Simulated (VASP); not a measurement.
Here is a VASP 6.6.1 calculation.

File INCAR:

```
SYSTEM = Al15ZnO23
PREC     = Accurate       ! precision mode
ENCUT    = 520            ! plane-wave cutoff, eV
EDIFF    = 1E-6           ! SCF threshold, eV
ISMEAR   = -1             ! smearing method
SIGMA    = 0.01           ! smearing width, eV
LREAL    = Auto         
LASPH    = .TRUE.         ! aspherical terms in the spheres
NELM     = 120            ! most SCF steps
ALGO     = Normal         ! electronic algorithm
ISIF     = 2              ! what is computed and relaxed
LWAVE    = .FALSE.        ! write WAVECAR
LCHARG   = .FALSE.        ! write CHGCAR
GGA      = PE             ! functional
NBANDS   = 122            ! bands
NELECT   = 194.0        
GGA_COMPAT= .FALSE.
```

KPOINTS

```
Automatic mesh
0
G
  1 1 1
  0 0 0
```

POSCAR

```
Al15ZnO23
1.0
    2.4039417600      1.3879164200      4.3742070900
   -4.8078835200      2.7758328500      8.7484141900
    0.0000000000     -5.5516656900      8.7484141900
Al Zn O
15 1 23
Direct
    0.6466869063      0.3384706414      0.3044754356
    0.1406244186      0.0787367130      0.0741680499
    0.3482240054      0.1740906940      0.1795007690
    0.6201852763      0.3280301847      0.8297673144
    0.8433834076      0.4316202944      0.9207714174
    0.2165098586      0.0471775618      0.5808526704
    0.2970086426      0.1705423930      0.6983147012
    0.6478970462      0.8280502758      0.3210696670
    0.8759511816      0.9227298272      0.4213216358
    0.1375376275      0.5716477247      0.0778882346
    0.3418640047      0.6826599916      0.1743930371
    0.6549446815      0.8181884498      0.8258163214
    0.8457419457      0.9240273753      0.9291182022
    0.1550047298      0.5696078112      0.5700385289
    0.3529125098      0.6731206813      0.6754456147
    0.8929226535      0.4407275319      0.4294398899
    0.4412441534      0.0234612693      0.3814219566
    0.9410299747      0.1301603142      0.2778240073
    0.0483698685      0.3636655339      0.2348716590
    0.7441672352      0.2141298249      0.0328332809
    0.5458650877      0.4798183714      0.1158697242
    0.4391967987      0.0283721959      0.8758384653
    0.9245522015      0.1309669842      0.7637443156
    0.0469774036      0.3692681461      0.7278521575
    0.3054751233      0.2568931811      0.4802525775
    0.2316312140      0.2864844218      0.9690682066
    0.5315615757      0.4730461547      0.6328292698
    0.4218233566      0.5188855154      0.3782031193
    0.9454912694      0.6483830301      0.2543553816
    0.0534733701      0.8773630992      0.2255651840
    0.7462207584      0.7170916728      0.0315250956
    0.2615629615      0.7805155682      0.4631918053
    0.5495220269      0.9803614192      0.1198869574
    0.4348676770      0.5241766738      0.8804779896
    0.9411838505      0.6287375966      0.7724438742
    0.0624895933      0.8716584037      0.7237793152
    0.7509259750      0.7147479280      0.5340257713
    0.2486010803      0.7934069963      0.9584846379
    0.5863885501      0.9708405651      0.6233418246
```

Potentials or basis: VASP PAW PBE potentials, release 64 (Al, Zn, O).

Run with:

```sh
$ cat potpaw_PBE.64/Al/POTCAR potpaw_PBE.64/Zn/POTCAR potpaw_PBE.64/O/POTCAR > POTCAR
$ mpirun -np 1 vasp_gam > vasp.out
```

Problem. Predict the largest force.

Solution. 0.073 eV/Å.

Forces on the atoms (eV/Å):
```
Al  -0.002  0.000 -0.011
Al   0.004  0.001 -0.005
Al   0.009  0.002  0.008
Al   0.007  0.001 -0.012
Al   0.004 -0.004  0.014
Al  -0.006  0.003 -0.008
Al   0.005 -0.003  0.021
Al   0.002 -0.004 -0.016
Al  -0.004 -0.005  0.009
Al  -0.006  0.003 -0.004
Al   0.000  0.009  0.007
Al   0.001  0.001 -0.005
Al  -0.007 -0.003  0.003
Al   0.003 -0.003 -0.007
Al   0.000 -0.001  0.006
Zn   0.029  0.004 -0.031
O    0.002  0.007 -0.010
O   -0.003 -0.006  0.004
O    0.009  0.003 -0.021
O    0.004 -0.006 -0.002
O    0.002 -0.002 -0.003
O    0.003 -0.009  0.004
O   -0.006 -0.007  0.002
O    0.001  0.002  0.003
O    0.043  0.006  0.017
O    0.001  0.006 -0.003
O   -0.035 -0.061  0.007
O   -0.007 -0.008  0.000
O   -0.041  0.053  0.030
O    0.002  0.001 -0.001
O    0.002 -0.015  0.000
O    0.000  0.009  0.009
O   -0.003  0.008 -0.003
O   -0.003 -0.007  0.000
O   -0.005  0.005  0.000
O    0.001 -0.004 -0.002
O   -0.005  0.005 -0.008
O   -0.001  0.011  0.005
O    0.001  0.006  0.003
```

Caveat: the k points lie up to 1.22 Å⁻¹ apart, too coarse for converged energies, forces and pressures; the cell carries a net charge on a neutralising background, which shifts energy and pressure.

Timing: the PBE single point behind this (39 atoms in its input) took 2.6 min (wall time) on one MPI rank of Intel Xeon (Emerald Rapids). The host was shared with other jobs.
